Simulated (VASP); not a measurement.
Write the native input for VASP 6.6.1 that does the following.

* Task: relaxation of cell and atoms
* Functional: PBEsol
* Potentials or basis: VASP PAW PBE potentials, release 64 (Hf_pv)
* Cutoff: 500 eV
* k mesh: 18 × 18 × 18
* Occupations: gaussian, width 0.1 eV
* Spin: no spin polarisation
* Target pressure: 12 GPa
* Dipole correction: no
* Further INCAR settings: ALGO = Normal; EDIFF = 1e-07; IBRION = 2; EDIFFG = -0.004; NSW = 70; ISIF = 3

The structure of Hf lies in POSCAR:

```
Hf
1.0
   -1.6316050713      1.6316050713      1.6316050713
    1.6316050713     -1.6316050713      1.6316050713
    1.6316050713      1.6316050713     -1.6316050713
Hf
1
Direct
    0.0000000000      0.0000000000      0.0000000000
```

This isn't the form of Hf at room conditions, which is hcp.

These files were run (other wordings do the same):

INCAR

```
SYSTEM = Hf
PREC = Accurate
ENCUT = 500
EDIFF = 1E-7
ISMEAR = 0
SIGMA = 0.1
LREAL = .FALSE.
LASPH = .TRUE.
NELM = 120
ALGO = Normal
ISIF = 3
LWAVE = .FALSE.
LCHARG = .FALSE.
GGA = PS
IBRION = 2
NSW = 70
EDIFFG = -0.004
PSTRESS = 120.0
GGA_COMPAT = .FALSE.
NELMIN = 4
```

KPOINTS

```
Automatic mesh
0
G
  18 18 18
  0 0 0
```

Potentials or basis: VASP PAW PBE potentials, release 64 (Hf_pv).

The run is started by

```bash
$ cat potpaw_PBE.64/Hf_pv/POTCAR > POTCAR
$ mpirun -np 1 vasp_std > vasp.out
```

Results of the run:

```
Relaxed volume                                             : 19.27 Å³/atom
Relaxed cell                                               : a = 2.925 Å, b = 2.925 Å, c = 2.925 Å, α = 109.47°, β = 109.47°, γ = 109.47°
Space group after relaxing (to 0.1 Å)                      : Im-3m (No. 229)
Energy change on relaxing (the run minimises the enthalpy) : -235.3 meV/atom
Ionic steps                                                : 16
Pressure after relaxing                                    : 12.0 GPa
Band gap on the k mesh                                     : zero (bands 5 and 6 overlap by 2.42 eV)
```

Caveat: the cell is relaxed towards a set pressure, so the run minimises the enthalpy, not the energy; the PAW data sets were made with another functional, which shifts forces and pressure a little; spin-orbit coupling is left out, which moves the levels of the heavy elements.

It took 120 s on 1 thread of Intel(R) Xeon(R) Processor (Emerald Rapids) (shared host), peak memory 0.18 GiB.
